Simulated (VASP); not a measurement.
# HgTe: single point with PBEsol

The system is HgTe.

```
CELL_PARAMETERS angstrom
0.00000 3.31094 3.21450
3.31094 0.00000 3.21450
3.31094 3.31094 0.00000
ATOMIC_POSITIONS crystal
Hg 0.00000 0.00000 0.00000
Te 0.25000 0.25000 0.25000
```

* Program: VASP 6.6.1
* Task: single point
* Functional: PBEsol
* Potentials or basis: VASP PAW PBE potentials, release 64 (Hg, Te)
* Cutoff: 500 eV
* k mesh: 6 × 6 × 6
* Occupations: gaussian, width 0.05 eV
* Spin: no spin polarisation

```
Pressure               : -0.7 GPa
Band gap on the k mesh : 0.09 eV
```

Stress tensor (GPa, compression positive):
```
-0.86  0.00  0.00
 0.00 -0.86  0.00
 0.00  0.00 -0.44
```

Levels at points of the mesh, in eV from the valence-band top:
```tsv
k point	band 7	band 8	band 9	band 10	band 11	band 12
(0.00, 0.00, 0.00)	-0.88	0.00	0.00	0.09	4.29	4.29
(0.50, 0.00, 0.00)	-5.23	-0.94	-0.82	0.66	4.97	5.13
(0.50, 0.50, 0.00)	-5.12	-2.16	-2.16	1.75	2.45	8.10
(0.50, 0.00, 0.50)	-5.25	-2.08	-2.01	1.96	2.56	7.91
```

It took 29 s on 1 thread of Intel Xeon 8481C (shared host), peak memory 0.22 GiB.

Caveat: the PAW data sets were made with another functional, which shifts forces and pressure a little; spin-orbit coupling is left out, which moves the levels of the heavy elements.
